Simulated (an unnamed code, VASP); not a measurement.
# Two plane-wave programs on AlAs

```
Al As
1.0
     0.00000    2.81444    2.81444
     2.81444    0.00000    2.81444
     2.81444    2.81444    0.00000
Al As
1 1
Cartesian
  0.0000 0.0000 0.0000
  1.4072 1.4072 1.4072
```

Alike in both runs: task single point; functional LDA; k mesh 8 × 8 × 8; no spin polarisation.

```csv
,VASP,unnamed code
version,VASP 6.6.1,unnamed code
potentials or method,"VASP PAW LDA potentials, release 64 (Al, As), cutoff 500 eV","scalar-relativistic, plane waves, PAW"
occupations,"gaussian, width 0.01 eV",fixed
valence electrons in the cell,8,18
```

VASP gave:

| Quantity | Value |
| --- | --- |
| gap on the k mesh at the Fermi level (eV) | 1.31 |
| least direct gap on the mesh (eV) | 2.02 |

Problem. Estimate the unnamed code's values.

Solution. gap on the k mesh at the Fermi level (eV): 1.32; least direct gap on the mesh (eV): 1.98.

LDA's correlation is that of Perdew and Zunger in VASP and of Perdew and Wang (1992) in the unnamed code. VASP's potentials hold 8 valence electrons a cell and the unnamed code's 18, so a difference there can come from the potentials and not from the codes.

Run times:

|  | VASP | unnamed code |
| --- | --- | --- |
| wall time | not given | 2.7 s |
| run on | 1 core | 2 threads |
| processor | Intel Xeon Platinum 8559C (Emerald Rapids) | Intel Xeon at 2.3 GHz |
| launch command | `mpirun -np 1 vasp_std > vasp.out` | `dft run input.yaml --threads 2 --pin off --max-ram 6144MiB --backend cpu --events-out ev --progress --plain --runs-dir out` |

Each run was timed once on a shared host, so it is rough. A time includes anything else that the run computed. The unnamed code was a development build. These times show the scale of the cost.
